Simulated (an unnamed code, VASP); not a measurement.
## ZnO2 in VASP and in the unnamed code

File INCAR:

```
  PREC = Accurate
  ENCUT = 600
  EDIFF = 1E-6
  ISMEAR = 0
  SIGMA = 0.05
  LREAL = F
  LASPH = T
  NELM = 120
  ALGO = Normal
  ISIF = 2
  LWAVE = F
  LCHARG = F
  GGA = PS
  NBANDS = 60
  GGA_COMPAT = F
```

KPOINTS

```
Automatic mesh
0
Gamma
  6 6 6
```

Contents of POSCAR:

```
ZnO2
1.0
    4.9631417443      0.3096146681      0.3096146681
    0.3096146681      4.9631417443      0.3096146681
    0.3096146681      0.3096146681      4.9631417443
Zn O
4 8
Direct
    0.0000000000      0.5000000000      0.5000000000
    0.5000000000      0.5000000000      0.0000000000
    0.5000000000      0.0000000000      0.5000000000
    0.0000000000      0.0000000000      0.0000000000
    0.4124604578      0.0875395422      0.9124604578
    0.0875395422      0.9124604578      0.4124604578
    0.9124604578      0.4124604578      0.0875395422
    0.5875395422      0.5875395422      0.5875395422
    0.4124604578      0.4124604578      0.4124604578
    0.0875395422      0.5875395422      0.9124604578
    0.9124604578      0.0875395422      0.5875395422
    0.5875395422      0.9124604578      0.0875395422
```

Input for the unnamed code:

```yaml
crystal:
  lattice:
    - [4.9631417443, 0.3096146681, 0.3096146681]
    - [0.3096146681, 4.9631417443, 0.3096146681]
    - [0.3096146681, 0.3096146681, 4.9631417443]
  atoms:
    - { symbol: Zn, position: [0.0, 0.5, 0.5] }
    - { symbol: Zn, position: [0.5, 0.5, 0.0] }
    - { symbol: Zn, position: [0.5, 0.0, 0.5] }
    - { symbol: Zn, position: [0.0, 0.0, 0.0] }
    - { symbol: O, position: [0.4124604578, 0.0875395422, 0.9124604578] }
    - { symbol: O, position: [0.0875395422, 0.9124604578, 0.4124604578] }
    - { symbol: O, position: [0.9124604578, 0.4124604578, 0.0875395422] }
    - { symbol: O, position: [0.5875395422, 0.5875395422, 0.5875395422] }
    - { symbol: O, position: [0.4124604578, 0.4124604578, 0.4124604578] }
    - { symbol: O, position: [0.0875395422, 0.5875395422, 0.9124604578] }
    - { symbol: O, position: [0.9124604578, 0.0875395422, 0.5875395422] }
    - { symbol: O, position: [0.5875395422, 0.9124604578, 0.0875395422] }
basis:
  ecutwfc: 520.0
kpoints:
  mp_grid: { grid: [6, 6, 6] }
hamiltonian:
  xc: pbesol
scf:
  occupations: { method: gaussian, width: 0.05 }
output:
  forces: true
  stress: true
  eigenvalues: true
  write_density: true
  write_potential: true
  elf: true
  volumetric_format: npy
```

Alike in both runs: task single point; functional PBEsol; k mesh 6 × 6 × 6; occupations gaussian, width 0.05 eV; no spin polarisation.

|  | VASP | unnamed code |
| --- | --- | --- |
| version | VASP 6.6.1 | unnamed code |
| potentials or method | VASP PAW PBE potentials, release 64 (Zn, O) | scalar-relativistic, plane waves, PAW |
| plane-wave cutoff (eV) | 600 | 520 |
| valence electrons in the cell | 96 | 96 |

```tsv
	VASP	unnamed code	unnamed code less VASP
gap on the k mesh at the Fermi level (eV)	none	none	-
pressure (GPa)	-4.8	-5.6	-0.80
traceless stress, the component that is largest in VASP (GPa)	-10.00	-9.93	+0.072
rms of the force components (eV/Å)	0.479	0.411	-0.0679
```

VASP's potentials were made for PBE, not for PBEsol. Atom by atom the forces differ by 0.083 eV/Å (rms over components). A gap of «none» marks a metal or a gap that the smearing closes. The functional is the same, so the differences come from potentials, cutoffs and numerics.

How long it took:

- unnamed code: 8.9 s of wall time on 4 threads of an Intel Xeon Platinum 8259CL (Skylake/Cascade Lake), started by `dft run input.yaml --threads 4 --pin off --max-ram 8192MiB --backend cpu --events-out ev --progress --plain --runs-dir out`.

Each time is that of a single run on a host shared with other jobs, which can slow it. A time includes anything else that the run computed. The unnamed code was a development build. These times show the scale of the cost.
